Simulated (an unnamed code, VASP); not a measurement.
InSbH2 in VASP and in the unnamed code

INCAR

```
ALGO     = Normal         # electronic algorithm
DIPOL    = 0.5 0.5 0.324
EDIFF    = 1E-6           # SCF threshold, eV
ENCUT    = 400            # plane-wave cutoff, eV
GGA      = PE             # functional
GGA_COMPAT= F            
IDIPOL   = 3            
ISIF     = 2              # what is computed and relaxed
ISMEAR   = 0              # smearing method
IVDW     = 12             # dispersion correction
LASPH    = T              # aspherical terms in the spheres
LCHARG   = F              # write CHGCAR
LDIPOL   = T            
LREAL    = F              # projectors in reciprocal space
LWAVE    = F              # write WAVECAR
NBANDS   = 18             # bands
NELM     = 120            # most SCF steps
NELMDL   = -8           
PREC     = Accurate       # precision mode
SIGMA    = 0.05           # smearing width, eV
```

The input KPOINTS:

```
k-points
0
Gamma
  6 6 1
```

The input POSCAR:

```
InSbH2
1.0
    4.6453219063      0.0000000000      0.0000000000
   -2.3226609532      4.0229667796      0.0000000000
    0.0000000000      0.0000000000     18.7745581424
In Sb H
1 1 2
Direct
    0.3333333333      0.6666666667      0.2543100139
    0.6666666667      0.3333333333      0.2130542817
    0.1467822213      0.5733914298      0.4141007252
   -0.1467822213      0.4266085702      0.4141007252
```

Input for the unnamed code:

```yaml
crystal:
  lattice:
    - [4.6453219063, 0.0, 0.0]
    - [-2.3226609532, 4.0229667796, 0.0]
    - [0.0, 0.0, 18.7745581424]
  atoms:
    - { symbol: In, position: [0.3333333333, 0.6666666667, 0.2543100139] }
    - { symbol: Sb, position: [0.6666666667, 0.3333333333, 0.2130542817] }
    - { symbol: H, position: [0.1467822213, 0.5733914298, 0.4141007252] }
    - { symbol: H, position: [-0.1467822213, 0.4266085702, 0.4141007252] }
basis:
  ecutwfc: 420
kpoints:
  mp_grid: { grid: [6, 6, 1] }
hamiltonian:
  xc: pbe
  pseudopotentials: { kind: paw, paw: { folder: soft_1 } }
  dispersion: d3bj
scf:
  occupations: { method: gaussian, width: 0.05 }
output:
  forces: true
  eigenvalues: true
efield:
  axis: 3
  dipole_correction: true
  ramp_width: 0.04
```

Alike in both runs: task single point; functional PBE; dispersion D3(BJ); k mesh 6 × 6 × 1; occupations gaussian, width 0.05 eV; no spin polarisation.

|  | VASP | unnamed code |
| --- | --- | --- |
| version | VASP 6.6.1 | unnamed code |
| potentials or method | VASP PAW PBE potentials, release 64 (In_d, Sb, H), cutoff 400 eV | scalar-relativistic, plane waves, PAW |
| valence electrons in the cell | 20 | 30 |

VASP gave:

| Property | Result |
| --- | --- |
| gap on the k mesh at the Fermi level (eV) | 0.72 |
| least direct gap on the mesh (eV) | 0.72 |
| rms of the force components (eV/Å) | 1.864 |

Problem. Which values does the unnamed code return?

Solution. gap on the k mesh at the Fermi level (eV): 0.74; least direct gap on the mesh (eV): 0.74; rms of the force components (eV/Å): 1.862.

Atom by atom the forces differ by 0.003 eV/Å (rms over components). VASP's potentials hold 20 valence electrons a cell and the unnamed code's 30, so a difference there can come from the potentials and not from the codes. The unnamed code's warnings: structure snapped to symmetry.

Spin-orbit coupling is off throughout.

How long it took:

- unnamed code: 7.3 s of wall time on 1 thread of an Intel Xeon Platinum 8488C (Sapphire Rapids), started by `dft run input.yaml --threads 1 --pin off --max-ram 3072MiB --backend cpu --events-out ev --progress --plain --runs-dir out`.

Each time is that of a single run on a shared host, so it is rough. A run may also have computed things that aren't shown. The unnamed code was a development build.
